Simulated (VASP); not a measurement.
Set up this calculation in VASP 6.6.1, as the native input.

| Property | Result |
| --- | --- |
| Task | single point |
| Functional | r2SCAN |
| Potentials or basis | VASP PAW PBE potentials, release 64 (Hg, Pd) |
| Cutoff | 520 eV |
| k mesh | 16 × 16 × 14 |
| Occupations | gaussian, width 0.15 eV |
| Spin | no spin polarisation |
| Dipole correction | no |
| Further INCAR settings | ALGO = Normal; EDIFF = 1e-06; NBANDS = 18 |

Crystal: HgPd.

```
Hg Pd
1.0
     3.02995    0.00000    0.00000
     0.00000    2.89360    0.00000
     0.00000    0.00000    3.69200
Hg Pd
1 1
Direct
  0.00000 0.00000 0.00000
  0.50000 0.50000 0.50000
```

This cell differs from its parent crystal: strain -0.0450 x Voigt [0, 1, 0, 0, 0, 0].

These files were run (other wordings do the same):

POSCAR

```
HgPd
1.0
    3.0299525574      0.0000000000      0.0000000000
    0.0000000000      2.8936046923      0.0000000000
    0.0000000000      0.0000000000      3.6920000000
Hg Pd
1 1
Direct
    0.0000000000      0.0000000000      0.0000000000
    0.5000000000      0.5000000000      0.5000000000
```

INCAR.step1

```
PREC     = Accurate       # precision mode
ENCUT    = 520            # plane-wave cutoff, eV
ISMEAR   = 0              # smearing method
SIGMA    = 0.15           # smearing width, eV
LREAL    = F              # projectors in reciprocal space
LASPH    = T              # aspherical terms in the spheres
NELM     = 100            # most SCF steps
NBANDS   = 18             # bands
GGA      = PE             # functional
ALGO     = Normal         # electronic algorithm
EDIFF    = 1E-4           # SCF threshold, eV
LWAVE    = T              # write WAVECAR
LCHARG   = F              # write CHGCAR
```

INCAR.step2

```
PREC     = Accurate       # precision mode
ENCUT    = 520            # plane-wave cutoff, eV
EDIFF    = 1E-6           # SCF threshold, eV
ISMEAR   = 0              # smearing method
SIGMA    = 0.15           # smearing width, eV
LREAL    = F              # projectors in reciprocal space
LASPH    = T              # aspherical terms in the spheres
NELM     = 100            # most SCF steps
ALGO     = Normal         # electronic algorithm
ISIF     = 2              # what is computed and relaxed
LWAVE    = F              # write WAVECAR
LCHARG   = T              # write CHGCAR
METAGGA  = R2SCAN         # meta-GGA
LMIXTAU  = T            
LELF     = T              # ELF
LVHAR    = T            
NBANDS   = 18             # bands
ISTART   = 1
```

KPOINTS

```
regular mesh
0
Gamma
  16 16 14
```

Potentials or basis: VASP PAW PBE potentials, release 64 (Hg, Pd).

The run is started by

```console
$ cat potpaw_PBE.64/Hg/POTCAR potpaw_PBE.64/Pd/POTCAR > POTCAR
$ cp INCAR.step1 INCAR
$ mpirun -np 1 vasp_std > vasp.out
$ cp INCAR.step2 INCAR
$ mpirun -np 1 vasp_std > vasp.out
```

It gave:

```
Pressure               : 14.8 GPa
Band gap on the k mesh : zero (bands 11 and 12 overlap by 4.50 eV)
```

Caveat: the cell differs from its parent crystal (strain -0.0450 x Voigt [0, 1, 0, 0, 0, 0]); the stress differs along the axes, from 12 to 18 GPa; the PAW data sets were made with another functional, which shifts forces and pressure a little; spin-orbit coupling is left out, which moves the levels of the heavy elements.

Run time: 11 min on 1 thread of Intel Xeon 8481C, on a shared host, peak memory 0.48 GiB.
